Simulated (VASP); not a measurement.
# VZn7Se8 (F-43m) in VASP: single point with PBEsol+U

Aim: the single point of VZn7Se8 with PBEsol+U.

Everything below comes from runs of VASP 6.6.1. Logs are shortened: lines on timing, memory, paths and dates and some standing lists are left out, and cuts for length are marked.

**1. The cell of the first run**

It takes space group F-43m (No. 216, cubic). Conventional cell: a = 11.335 Å, b = 11.335 Å, c = 11.335 Å, α = 90.00°, β = 90.00°, γ = 90.00°. Within 3.3 Å of V (site symmetry -43m) lie 4 Se at 2.49 Å. Within 3.2 Å of Zn (site symmetry 2mm) lie 4 Se at 2.45 Å. Zn (site symmetry -43m) has 4 Se at 2.45 Å within 3.2 Å. Se (site symmetry 3m) has 3 Zn at 2.45 Å and 1 V at 2.49 Å within 3.2 Å. Within 3.2 Å of Se (site symmetry 3m) lie 4 Zn at 2.45 Å.

**2. Single point, PBEsol+U, collinear spin, ferromagnetic start**

INCAR reads:

```
PREC = Accurate
ENCUT = 520
EDIFF = 1E-6
ISMEAR = 0
SIGMA = 0.05
LREAL = Auto
LASPH = T
NELM = 150
ALGO = Normal
ISIF = 2
LWAVE = F
LCHARG = F
ISPIN = 2
MAGMOM = 2.7 0 0.01 0.01 0.01 0.01 0 0 -0.02 -0.02 -0.02 0 -0.02 0 0 0
LORBIT = 11
LMAXMIX = 4
LDAU = T
LDAUTYPE = 2
LDAUL = 2 -1 -1
LDAUU = 5 0 0
LDAUJ = 0 0 0
LDAUPRINT = 1
GGA = PS
NBANDS = 90
```

KPOINTS reads:

```
regular mesh
0
Gamma
  3 3 3
```

POSCAR reads:

```
VZn7Se8
1.0
    0.0000000000      5.6676000000      5.6676000000
    5.6676000000      0.0000000000      5.6676000000
    5.6676000000      5.6676000000      0.0000000000
V Zn Se
1 7 8
Direct
    0.0000000000      1.0000000000      0.0000000000
    0.9992715414      0.9992715414      0.5007284586
    0.9992715414      0.5007284586      0.9992715414
    0.9992715414      0.5007284586      0.5007284586
    0.5007284586      0.9992715414      0.9992715414
    0.5007284586      0.9992715414      0.5007284586
    0.5007284586      0.5007284586      0.9992715414
    0.5000000000      0.5000000000      0.5000000000
    0.1269952428      0.1269952428      0.1269952428
    0.1269952428      0.1269952428      0.6190142715
    0.1269952428      0.6190142715      0.1269952428
    0.1253580918      0.6248806361      0.6248806361
    0.6190142715      0.1269952428      0.1269952428
    0.6248806361      0.1253580918      0.6248806361
    0.6248806361      0.6248806361      0.1253580918
    0.6248806361      0.6248806361      0.6248806361
```

Potentials or basis: VASP PAW PBE potentials, release 64 (V_sv, Zn, Se).

Run with:

```console
cat potpaw_PBE.64/V_sv/POTCAR potpaw_PBE.64/Zn/POTCAR potpaw_PBE.64/Se/POTCAR > POTCAR
mpirun -np 1 vasp_std > vasp.out
```

OUTCAR:

```text
PREC = Accurate
   ENCUT = 520
   EDIFF = 1E-6
   ISMEAR = 0
   LREAL = Auto
   LASPH = T
   NELM = 150
   ISIF = 2
   ISPIN = 2
   LORBIT = 11
   GGA = PS

 ion  position               nearest neighbor table
   1  0.000  0.000  0.000-   9 2.49  10 2.49  11 2.49  13 2.49
   2  0.999  0.999  0.501-  10 2.45   9 2.45  12 2.45  14 2.45
   3  0.999  0.501  0.999-  11 2.45   9 2.45  12 2.45  15 2.45
   4  0.999  0.501  0.501-  10 2.45  11 2.45  16 2.45  12 2.45
   5  0.501  0.999  0.999-  13 2.45   9 2.45  14 2.45  15 2.45
   6  0.501  0.999  0.501-  10 2.45  13 2.45  16 2.45  14 2.45
[... 8 lines left out ...]
  15  0.625  0.625  0.125-   3 2.45   5 2.45   7 2.45   8 2.45
  16  0.625  0.625  0.625-   4 2.45   6 2.45   7 2.45   8 2.45

  LATTYP: Found a face centered cubic cell.
 ALAT       =    11.3352000000

  Lattice vectors:

 A1 = (   0.0000000000,   5.6676000000,   5.6676000000)
 A2 = (   5.6676000000,   0.0000000000,   5.6676000000)
 A3 = (   5.6676000000,   5.6676000000,   0.0000000000)

Analysis of symmetry for initial positions (statically):
=====================================================================
 Subroutine PRICEL returns:
 Original cell was already a primitive cell.

 Routine SETGRP: Setting up the symmetry group for a
 face centered cubic supercell.

 Subroutine GETGRP returns: Found 24 space group operations
 (whereof 24 operations were pure point group operations)
 out of a pool of 48 trial point group operations.

The static configuration has the point symmetry T_d .

Analysis of symmetry for dynamics (positions and initial velocities):
=====================================================================
 Subroutine PRICEL returns:
 Original cell was already a primitive cell.

 Routine SETGRP: Setting up the symmetry group for a
 face centered cubic supercell.

 Subroutine GETGRP returns: Found 24 space group operations
 (whereof 24 operations were pure point group operations)
 out of a pool of 48 trial point group operations.

The dynamic configuration has the point symmetry T_d .

Analysis of structural, dynamic, and magnetic symmetry:
=====================================================================
 Subroutine PRICEL returns:
 Original cell was already a primitive cell.

 Routine SETGRP: Setting up the symmetry group for a
 face centered cubic supercell.

 Subroutine GETGRP returns: Found  8 space group operations
 (whereof  8 operations were pure point group operations)
 out of a pool of 48 trial point group operations.

The overall configuration has the point symmetry D_2d.

 Subroutine INISYM returns: Found  8 space group operations
 (whereof  8 operations are pure point group operations),
 and found     1 'primitive' translations

----------------------------------------------------------------------------------------

                                     Primitive cell

  volume of cell :     364.1058

  direct lattice vectors                    reciprocal lattice vectors
     0.000000000  5.667600000  5.667600000    -0.088220764  0.088220764  0.088220764
     5.667600000  0.000000000  5.667600000     0.088220764 -0.088220764  0.088220764
     5.667600000  5.667600000  0.000000000     0.088220764  0.088220764 -0.088220764

  length of vectors
     8.015196786  8.015196786  8.015196786     0.152802845  0.152802845  0.152802845

  position of ions in fractional coordinates (direct lattice)
     0.000000000  0.000000000  0.000000000
     0.999271541  0.999271541  0.500728459
     0.999271541  0.500728459  0.999271541
     0.999271541  0.500728459  0.500728459
     0.500728459  0.999271541  0.999271541
     0.500728459  0.999271541  0.500728459
[... 8 lines left out ...]
     0.624880636  0.624880636  0.125358092
     0.624880636  0.624880636  0.624880636

[... 99 lines left out ...]
   J (eV)           for each species LDAUJ =   0.0  0.0  0.0
   GGA     = PS    functional components
   LHFCALC =     F    Hartree Fock is set to
   AEXX    =    0.0000 exact exchange contribution
   IVDW    =     0    specifies the selected vdW correction
   LEPSILON=     F    determine dielectric tensor
   LRPA    =     F    only Hartree local field effects (RPA)
 spin polarized calculation
 Gauss-broadening in eV      SIGMA  =   0.05
  energy-cutoff  :      520.00
  volume of cell :      364.11
 maximum number of plane-waves:      9841
   NGX = 29   NGY = 29   NGZ = 29

atom =   1  type =  1  l = 2

 onsite density matrix

spin component  1

  0.3588  0.0000  0.0000 -0.0000  0.0000
  0.0000  0.3588 -0.0000 -0.0000 -0.0000
  0.0000 -0.0000  0.8759  0.0000  0.0000
 -0.0000 -0.0000  0.0000  0.3588 -0.0000
  0.0000 -0.0000  0.0000 -0.0000  0.8759

spin component  2

  0.0634 -0.0000  0.0000  0.0000  0.0000
 -0.0000  0.0634  0.0000  0.0000  0.0000
  0.0000  0.0000  0.0146  0.0000  0.0000
  0.0000  0.0000  0.0000  0.0634  0.0000
  0.0000  0.0000  0.0000  0.0000  0.0147

 occupancies and eigenvectors

  o =  0.0146  v =  0.0000  0.0000  0.0000  0.0000  0.0000  0.0000 -0.0000  1.0000  0.0000 -0.0000      0.0000  0.0000  0.0000  0.0000  0.0000  0.0000  0.0000  0.0000  0.0000  0.0000
  o =  0.0147  v =  0.0000  0.0000  0.0000  0.0000  0.0000  0.0000  0.0000 -0.0000  0.0000 -1.0000      0.0000  0.0000  0.0000  0.0000  0.0000  0.0000  0.0000  0.0000  0.0000  0.0000
  o =  0.0634  v =  0.0000  0.0000  0.0000  0.0000  0.0000  1.0000  0.0000  0.0000  0.0000  0.0000      0.0000  0.0000  0.0000  0.0000  0.0000  0.0000  0.0000  0.0000  0.0000  0.0000
  o =  0.0634  v =  0.0000  0.0000  0.0000  0.0000  0.0000  0.0000 -0.9481 -0.0000 -0.3179 -0.0000      0.0000  0.0000  0.0000  0.0000  0.0000  0.0000  0.0000  0.0000  0.0000  0.0000
  o =  0.0634  v =  0.0000  0.0000  0.0000  0.0000  0.0000  0.0000 -0.3179 -0.0000  0.9481  0.0000      0.0000  0.0000  0.0000  0.0000  0.0000  0.0000  0.0000  0.0000  0.0000  0.0000
  o =  0.3588  v =  1.0000  0.0000  0.0000  0.0000  0.0000  0.0000  0.0000  0.0000  0.0000  0.0000      0.0000  0.0000  0.0000  0.0000  0.0000  0.0000  0.0000  0.0000  0.0000  0.0000
  o =  0.3588  v =  0.0000 -0.9528  0.0000 -0.3037 -0.0000  0.0000  0.0000  0.0000  0.0000  0.0000      0.0000  0.0000  0.0000  0.0000  0.0000  0.0000  0.0000  0.0000  0.0000  0.0000
  o =  0.3588  v =  0.0000  0.3037 -0.0000 -0.9528 -0.0000  0.0000  0.0000  0.0000  0.0000  0.0000      0.0000  0.0000  0.0000  0.0000  0.0000  0.0000  0.0000  0.0000  0.0000  0.0000
  o =  0.8759  v =  0.0000  0.0000  0.0000  0.0000 -1.0000  0.0000  0.0000  0.0000  0.0000  0.0000      0.0000  0.0000  0.0000  0.0000  0.0000  0.0000  0.0000  0.0000  0.0000  0.0000
  o =  0.8759  v =  0.0000  0.0000  1.0000 -0.0000  0.0000  0.0000  0.0000  0.0000  0.0000  0.0000      0.0000  0.0000  0.0000  0.0000  0.0000  0.0000  0.0000  0.0000  0.0000  0.0000

 number of electron     145.0000070 magnetization       2.9259430

 Free energy of the ion-electron system (eV)
  ---------------------------------------------------
  ext. energy  EPLUGINS =         0.00000000
  ---------------------------------------------------
  free energy    TOTEN  =       -57.58545196 eV

  energy without entropy =      -57.58291008  energy(sigma->0) =      -57.58418102

 E-fermi :   3.3507     XC(G=0):  -9.5623

 val. band max:        3.3005061954   @ k =   0.0000  -0.3333   0.3333
 cond. band min:       3.4845919912   @ k =  -0.3333   0.3333   0.0000
 fundamental gap:      0.1840857958
 Fermi energy:         3.3507477411

 spin component 1

 k-point     1 :       0.0000    0.0000    0.0000
  band No.  band energies     occupation
      1     -62.1713      1.00000
      2     -36.1717      1.00000
      3     -36.1717      1.00000
      4     -36.1717      1.00000
      5     -11.4885      1.00000
      6     -10.7031      1.00000
[... 511 lines left out ...]
     83       6.5568      0.00000
     84       6.6332      0.00000
 Fermi energy:         3.3507477411

 spin component 2

 k-point     1 :       0.0000    0.0000    0.0000
  band No.  band energies     occupation
      1     -59.6195      1.00000
      2     -33.6370      1.00000
      3     -33.6370      1.00000
      4     -33.6370      1.00000
      5     -11.4918      1.00000
      6     -10.7126      1.00000
[... 511 lines left out ...]
     83       6.8339      0.00000
     84       6.8382      0.00000
 [bands above 84 left out]

------------------------ aborting loop because EDIFF is reached ----------------------------------------

  FORCE on cell =-STRESS in cart. coord.  units (eV):
  Direction    XX          YY          ZZ          XY          YZ          ZX
  --------------------------------------------------------------------------------------
  -------------------------------------------------------------------------------------
  Total        1.1899264      1.1899264      1.1911893      0.0000000      0.0000000      0.0000000
  in kB        5.2360418      5.2360418      5.2415991      0.0000000      0.0000000      0.0000000
  external PRESSURE =       5.2378942 kB  Pullay stress =       0.0000000 kB

 VOLUME and BASIS-vectors are now :
 -----------------------------------------------------------------------------
  energy-cutoff  :      520.00
  volume of cell :      364.11
      direct lattice vectors                 reciprocal lattice vectors
     0.000000000  5.667600000  5.667600000    -0.088220764  0.088220764  0.088220764
     5.667600000  0.000000000  5.667600000     0.088220764 -0.088220764  0.088220764
     5.667600000  5.667600000  0.000000000     0.088220764  0.088220764 -0.088220764

 POSITION                                       TOTAL-FORCE (eV/Angst)
 -----------------------------------------------------------------------------------
      0.00000      0.00000      0.00000         0.000000      0.000000      0.000000
      8.50140      8.50140     11.32694         0.000000      0.000000     -0.003256
      8.50140     11.32694      8.50140         0.000000     -0.003238      0.000000
      5.67586      8.50140      8.50140         0.003238      0.000000      0.000000
     11.32694      8.50140      8.50140        -0.003238      0.000000      0.000000
      8.50140      5.67586      8.50140         0.000000      0.003238      0.000000
[... 8 lines left out ...]
      4.25205      4.25205      7.08315        -0.000673     -0.000673      0.000679
      7.08315      7.08315      7.08315         0.000673      0.000673      0.000679
 -----------------------------------------------------------------------------------
    total drift:                                0.000001      0.000001      0.000001

  FREE ENERGIE OF THE ION-ELECTRON SYSTEM (eV)
  ---------------------------------------------------
  free  energy   TOTEN  =       -57.5854519586 eV

  energy  without entropy=      -57.5829100843  energy(sigma->0) =      -57.58418102

 total charge

# of ion       s       p       d       tot
------------------------------------------
    1        2.226   6.140   3.026  11.392
    2        0.544   0.453   9.783  10.781
    3        0.544   0.453   9.783  10.781
    4        0.544   0.453   9.783  10.781
    5        0.544   0.453   9.783  10.781
    6        0.544   0.453   9.783  10.781
[... 8 lines left out ...]
   15        1.440   2.410   0.031   3.881
   16        1.440   2.410   0.031   3.881
--------------------------------------------------
tot         17.550  28.691  71.770 118.012

 magnetization (x)

# of ion       s       p       d       tot
------------------------------------------
    1        0.032   0.025   2.596   2.652
    2        0.009   0.003  -0.002   0.011
    3        0.009   0.003  -0.002   0.011
    4        0.009   0.003  -0.002   0.011
    5        0.009   0.003  -0.002   0.011
    6        0.009   0.003  -0.002   0.011
[... 8 lines left out ...]
   15        0.001  -0.000   0.000   0.000
   16        0.001  -0.000   0.000   0.000
--------------------------------------------------
tot          0.083  -0.187   2.622   2.518
```

Wall time 25 min (1 thread of Intel Xeon 8481C, shared host); peak memory 0.81 GiB.

Results:

```yaml
Free_energy: -57.5855 eV
Pressure: 0.5 GPa
Largest_force: 0.187 eV/Å
Net_moment: 2.93 μB per cell
Site_moments: V +2.65; Zn +0.01, -0.00 (each value once); Se -0.05, +0.00 (each value once) μB
Valence_electrons_inside_the_program's_atomic_spheres: V 11.39; Zn 10.78; Se 3.91, 3.88 (each value once)
```

Forces on the atoms (eV/Å):
```
V    0.000  0.000  0.000
Zn   0.000  0.000 -0.003
Zn   0.000 -0.003  0.000
Zn   0.003  0.000  0.000
Zn  -0.003  0.000  0.000
Zn   0.000  0.003  0.000
Zn   0.000  0.000  0.003
Zn   0.000  0.000  0.000
Se   0.108  0.108  0.108
Se  -0.108 -0.108  0.108
Se  -0.108  0.108 -0.108
Se   0.001 -0.001 -0.001
Se   0.108 -0.108 -0.108
Se  -0.001  0.001 -0.001
Se  -0.001 -0.001  0.001
Se   0.001  0.001  0.001
```

Levels at points of the mesh, in eV from the Fermi level:
Spin up:
```tsv
k point	band 72	band 73	band 74	band 75	band 76	band 77
(0.00, 0.00, 0.00)	-1.85	-1.85	-0.33	0.28	0.28	0.28
```
Spin down:
```
           k point  band 67  band 68  band 69  band 70  band 71  band 72  band 73  band 74  band 75  band 76
(0.00, 0.00, 0.00)    -2.47    -2.47    -1.76    -1.76    -1.76    -0.28     0.85     0.85     0.85     1.16
```

Eigenvalues of the final occupation matrices:
```csv
site,spin,trace,eigenvalues
site 1 d,1,2.83,0.36 0.36 0.36 0.88 0.88
site 1 d,2,0.22,0.01 0.01 0.06 0.06 0.06
```

Caveat: the PAW data sets were made with another functional, which shifts forces and pressure a little.
